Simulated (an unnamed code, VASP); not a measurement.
## One calculation of Al, two programs

File INCAR:

```
ALGO = Fast
EDIFF = 1E-6
ENCUT = 520
GGA = PE
ISIF = 2
ISMEAR = 0
IVDW = 12
LASPH = T
LCHARG = T
LELF = T
LREAL = F
LVHAR = T
LWAVE = F
NBANDS = 10
NELM = 100
PREC = Accurate
SIGMA = 0.15
```

The input KPOINTS:

```
k-points
0
Gamma
  24 24 24
```

File POSCAR:

```
Al
1.0
    0.0000000000     -1.9913628294     -1.9913628294
   -1.9913628294      0.0000000000     -1.9913628294
    1.9913628294      1.9913628294     -3.9827256588
Al
2
Direct
    0.5230635683      0.5230635683      0.5000000000
   -0.0230635683     -0.0230635683      0.0000000000
```

Input for the unnamed code:

```yaml
crystal:
  lattice:
    - [0.0, -1.9913628294, -1.9913628294]
    - [-1.9913628294, 0.0, -1.9913628294]
    - [1.9913628294, 1.9913628294, -3.9827256588]
  atoms:
    - { symbol: Al, position: [0.5230635683, 0.5230635683, 0.5] }
    - { symbol: Al, position: [-0.0230635683, -0.0230635683, 0.0] }
basis:
  ecutwfc: 420
kpoints:
  mp_grid: { grid: [24, 24, 24] }
hamiltonian:
  xc: pbe
  dispersion: d3bj
scf:
  occupations: { method: gaussian, width: 0.15 }
output:
  forces: true
  stress: true
  eigenvalues: true
```

Change from the starting cell: mode 4 (151.9 1/cm) frozen in, largest displacement +0.113 Å.

Alike in both runs: task single point; functional PBE; dispersion D3(BJ); k mesh 24 × 24 × 24; occupations gaussian, width 0.15 eV; no spin polarisation.

|  | VASP | unnamed code |
| --- | --- | --- |
| version | VASP 6.6.1 | unnamed code |
| potentials or method | VASP PAW PBE potentials, release 64 (Al) | scalar-relativistic, plane waves, PAW |
| plane-wave cutoff (eV) | 520 | 420 |
| valence electrons in the cell | 6 | 6 |

VASP gave:

- gap on the k mesh at the Fermi level (eV): none
- pressure (GPa): 0.5
- traceless stress, the component that is largest in VASP (GPa): 0.84
- rms of the force components (eV/Å): 0.144

Question: Estimate the unnamed code's values.

Answer: gap on the k mesh at the Fermi level (eV): none; pressure (GPa): 0.5; traceless stress, the component that is largest in VASP (GPa): 0.84; rms of the force components (eV/Å): 0.145.

Atom by atom the forces differ by 0.000 eV/Å (rms over components). A gap of «none» marks a metal or a gap that the smearing closes.

Cost of the runs:

- unnamed code: 50 s of wall time on 2 threads of an Intel Xeon at 2.7 GHz, started by `dft run input.yaml --threads 2 --pin off --max-ram 5120MiB --backend cpu --events-out ev --progress --plain --runs-dir out`.

Each time is that of a single run on a host shared with other jobs, which can slow it. A time includes anything else that the run computed. The unnamed code was a development build. These times show the scale of the cost.
